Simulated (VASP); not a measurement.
# MoSeS in VASP: single point with PBEsol

Aim: the single point of MoSeS with PBEsol.

Everything below comes from runs of VASP 6.6.1. Logs are shortened: lines on timing, memory, paths and dates and some standing lists are left out, and cuts for length are marked.

**1. The cell of the first run**

The cell holds a slab with vacuum, 3 atoms: a = 3.172 Å, b = 3.172 Å, c = 24.920 Å, α = 90.00°, β = 90.00°, γ = 120.00°.

**2. Single point, PBEsol**

INCAR reads:

```
SYSTEM = MoSeS
PREC = Accurate
ENCUT = 400
EDIFF = 1E-6
ISMEAR = 0
SIGMA = 0.04
LREAL = .False.
LASPH = .True.
NELM = 120
ALGO = Normal
ISIF = 2
LWAVE = .False.
LCHARG = .False.
LDIPOL = .True.
IDIPOL = 3
DIPOL = 0.5 0.5 0.625
GGA = PS
NBANDS = 20
GGA_COMPAT = .False.
NELMDL = -8
```

KPOINTS reads:

```
regular mesh
0
Gamma
  12 12 1
  0 0 0
```

POSCAR reads:

```
MoSeS
1.0
    3.1717863436      0.0000000000      0.0000000000
   -1.5858931718      2.7468475489      0.0000000000
    0.0000000000      0.0000000000     24.9200000000
S Mo Se
1 1 1
Direct
    0.3333333333      0.6666666667      0.5611991177
    0.6666666667      0.3333333333      0.6228586135
    0.3333333333      0.6666666667      0.6914313713
```

Potentials or basis: VASP PAW PBE potentials, release 64 (S, Mo_sv, Se).

On the command line:

```sh
$ cat potpaw_PBE.64/S/POTCAR potpaw_PBE.64/Mo_sv/POTCAR potpaw_PBE.64/Se/POTCAR > POTCAR
$ mpirun -np 1 vasp_std > vasp.out
```

OUTCAR:

```text
SYSTEM = MoSeS
   PREC = Accurate
   ENCUT = 400
   EDIFF = 1E-6
   ISMEAR = 0
   LREAL = .False.
   LASPH = .True.
   NELM = 120
   ISIF = 2
   GGA = PS
   NELMDL = -8

 ion  position               nearest neighbor table
   1  0.333  0.667  0.561-   2 2.39   2 2.39   2 2.39
   2  0.667  0.333  0.623-   1 2.39   1 2.39   1 2.39   3 2.50   3 2.50   3 2.50
   3  0.333  0.667  0.691-   2 2.50   2 2.50   2 2.50

  LATTYP: Found a hexagonal cell.
 ALAT       =     3.1717863436
 C/A-ratio  =     7.8567713271

  Lattice vectors:

 A1 = (   3.1717863436,   0.0000000000,   0.0000000000)
 A2 = (  -1.5858931718,   2.7468475489,   0.0000000000)
 A3 = (   0.0000000000,   0.0000000000,  24.9200000000)

Analysis of symmetry for initial positions (statically):
=====================================================================
 Subroutine PRICEL returns:
 Original cell was already a primitive cell.

 Routine SETGRP: Setting up the symmetry group for a
 hexagonal supercell.

 Subroutine GETGRP returns: Found  6 space group operations
 (whereof  6 operations were pure point group operations)
 out of a pool of 24 trial point group operations.

The static configuration has the point symmetry C_3v.

Analysis of symmetry for dynamics (positions and initial velocities):
=====================================================================
 Subroutine PRICEL returns:
 Original cell was already a primitive cell.

 Routine SETGRP: Setting up the symmetry group for a
 hexagonal supercell.

 Subroutine GETGRP returns: Found  6 space group operations
 (whereof  6 operations were pure point group operations)
 out of a pool of 24 trial point group operations.

The dynamic configuration has the point symmetry C_3v.

 Subroutine INISYM returns: Found  6 space group operations
 (whereof  6 operations are pure point group operations),
 and found     1 'primitive' translations

----------------------------------------------------------------------------------------

                                     Primitive cell

  volume of cell :     217.1133

  direct lattice vectors                    reciprocal lattice vectors
     3.171786344  0.000000000  0.000000000     0.315279748  0.182026848  0.000000000
    -1.585893172  2.746847549  0.000000000     0.000000000  0.364053695  0.000000000
     0.000000000  0.000000000 24.920000000     0.000000000  0.000000000  0.040128411

  length of vectors
     3.171786344  3.171786344 24.920000000     0.364053695  0.364053695  0.040128411
[... 83 lines left out ...]
   ISIF   =      2    stress and relaxation
   ISYM   =      2    0-nonsym 1-usesym 2-fastsym
   POTIM  = 0.5000    time-step for ionic-motion
   TEBEG  =    0.0;   TEEND  =   0.0 temperature during run
   PSTRESS=    0.0 pullay stress
   NELECT =      26.0000    total number of electrons
   NUPDOWN=      -1.0000    fix difference up-down
   EMIN   =  10.00;   EMAX   =-10.00  energy-range for DOS
   EFERMI =   0.00;   METHOD = LEGACY
   ISMEAR =     0;   SIGMA  =   0.04  broadening in eV -4-tet -1-fermi 0-gaus
   EFERMI_NEDOS =   21; number of points for ismear=-14 and -15
   IALGO  =     38    algorithm
   IMIX   =      4    mixing-type and parameters
     AMIX     =   0.40;   BMIX     =  1.00
     AMIX_MAG =   1.60;   BMIX_MAG =  1.00
  volume/ion in A,a.u.               =      72.37       488.38
  Fermi-wavevector in a.u.,A,eV,Ry     =   0.806932  1.524881  8.859294  0.651140
  Thomas-Fermi vector in A             =   1.915457
   LORBIT       =      0    0 simple, 1 ext, 2 COOP (PROOUT), +10 PAW based schemes
   GGA     = PS    functional components
   LHFCALC =     F    Hartree Fock is set to
   AEXX    =    0.0000 exact exchange contribution
   IVDW    =     0    specifies the selected vdW correction
   LEPSILON=     F    determine dielectric tensor
   LRPA    =     F    only Hartree local field effects (RPA)
 non-spin polarized calculation
 Gauss-broadening in eV      SIGMA  =   0.04
  energy-cutoff  :      400.00
  volume of cell :      217.11
 maximum number of plane-waves:      3981
 NGX is ok and might be reduce to    24
   NGX = 11   NGY = 11   NGZ = 81

 dipolmoment           0.000000      0.000000      0.000020 electrons x Angstroem

 number of electron      26.0000001 magnetization

 dipolmoment           0.000000      0.000000     -0.034216 electrons x Angstroem

 Free energy of the ion-electron system (eV)
  ---------------------------------------------------
  ext. energy  EPLUGINS =         0.00000000
  ---------------------------------------------------
  free energy    TOTEN  =       -22.47069686 eV

  energy without entropy =      -22.47069686  energy(sigma->0) =      -22.47069686

 E-fermi :  -2.3226     XC(G=0):  -3.2239

 val. band max:       -2.4942135297   @ k =   0.3333   0.3333   0.0000
 cond. band min:      -0.7931486593   @ k =   0.1667   0.1667   0.0000
 fundamental gap:      1.7010648704
 Fermi energy:        -2.3226030788

 k-point     1 :       0.0000    0.0000    0.0000
  band No.  band energies     occupation
      1     -63.1327      2.00000
      2     -37.3731      2.00000
      3     -37.0919      2.00000
      4     -37.0919      2.00000
      5     -16.9703      2.00000
      6     -15.6008      2.00000
[... 426 lines left out ...]
     19       4.6676      0.00000
     20       6.9587      0.00000

------------------------ aborting loop because EDIFF is reached ----------------------------------------

 vacuum level on the upper side and lower side of the slab       (xc-potential included)        -0.353         0.341

  FORCE on cell =-STRESS in cart. coord.  units (eV):
  Direction    XX          YY          ZZ          XY          YZ          ZX
  --------------------------------------------------------------------------------------
  -------------------------------------------------------------------------------------
  Total        0.8352162      0.8352162     -0.0395609      0.0000000     -0.0000000      0.0000000
  in kB        6.1634370      6.1634370     -0.2919374      0.0000000     -0.0000000      0.0000000
  external PRESSURE =       4.0116455 kB  Pullay stress =       0.0000000 kB

 VOLUME and BASIS-vectors are now :
 -----------------------------------------------------------------------------
  energy-cutoff  :      400.00
  volume of cell :      217.11
      direct lattice vectors                 reciprocal lattice vectors
     3.171786344  0.000000000  0.000000000     0.315279748  0.182026848  0.000000000
    -1.585893172  2.746847549  0.000000000     0.000000000  0.364053695  0.000000000
     0.000000000  0.000000000 24.920000000     0.000000000  0.000000000  0.040128411

 POSITION                                       TOTAL-FORCE (eV/Angst)
 -----------------------------------------------------------------------------------
     -0.00000      1.83123     13.98508         0.000000     -0.000000      0.011586
      1.58589      0.91562     15.52164        -0.000000      0.000000     -0.066142
     -0.00000      1.83123     17.23047         0.000000     -0.000000      0.054556
 -----------------------------------------------------------------------------------
    total drift:                               -0.000000      0.000000      0.000303

  FREE ENERGIE OF THE ION-ELECTRON SYSTEM (eV)
  ---------------------------------------------------
  free  energy   TOTEN  =       -22.4706968610 eV

  energy  without entropy=      -22.4706968610  energy(sigma->0) =      -22.47069686

 vacuum level on the upper side and lower side of the slab         2.769         3.480
```

It took 3.1 min on 1 thread of Intel Xeon (Emerald Rapids), shared host; peak memory 0.3 GiB.

Results:

| Property | Result |
| --- | --- |
| Free energy | -22.4707 eV |
| Largest force | 0.066 eV/Å |
| Band gap on the k mesh | 1.70 eV (least direct gap 1.82 eV) |

Forces on the atoms (eV/Å):
```
S    0.000  0.000  0.012
Mo   0.000  0.000 -0.066
Se   0.000  0.000  0.055
```

Levels at points of the mesh, in eV from the valence-band top:
| k point | band 11 | band 12 | band 13 | band 14 | band 15 | band 16 |
| --- | --- | --- | --- | --- | --- | --- |
| (0.00, 0.00, 0.00) | -1.08 | -1.08 | -0.20 | 3.02 | 3.02 | 3.40 |
| (0.50, 0.00, 0.00) | -2.03 | -0.68 | -0.58 | 2.35 | 2.71 | 3.82 |

Caveat: the PAW data sets were made with another functional, which shifts forces and pressure a little.
